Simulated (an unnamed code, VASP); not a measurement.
## Sr in VASP and in the unnamed code

```
Sr
1.0
     6.30193    0.00000    0.00000
    -3.15097    5.45763    0.00000
     0.00000    0.00000    3.74495
Sr
3
Direct
  0.00000 0.00000 0.00000
  0.33333 0.66667 0.50000
  0.66667 0.33333 0.50000
```

Alike in both runs: task single point; functional LDA; k mesh 6 × 6 × 9; occupations fermi-dirac, width 0.1 eV; no spin polarisation.

|  | VASP | unnamed code |
| --- | --- | --- |
| version | VASP 6.6.1 | unnamed code |
| potentials or method | VASP PAW LDA potentials, release 64 (Sr_sv) | plane waves (420 eV) with PAW, scalar-relativistic |
| plane-wave cutoff (eV) | 520 | 420 |
| valence electrons in the cell | 30 | 30 |

```csv
,VASP,unnamed code,unnamed code less VASP
pressure (GPa),2.0,2.0,-0.01
"traceless stress, the component that is largest in VASP (GPa)",-0.20,-0.20,+0.004
```

The unnamed code warns that its potentials were made for another functional, while VASP's fit it. LDA's correlation is that of Perdew and Zunger in VASP and of Perdew and Wang (1992) in the unnamed code.

Run times:

|  | VASP | unnamed code |
| --- | --- | --- |
| wall time | not given | 2.7 s |
| run on | 1 core | 2 threads |
| processor | Intel Xeon 6975P-C (Granite Rapids) | Arm Neoverse V2 |
| launch command | `mpirun -np 1 vasp_std > vasp.out` | not recorded |

Each run was timed once on a shared host, so it is rough. A run may also have computed things that aren't shown. The unnamed code was a development build. These times show the scale of the cost.
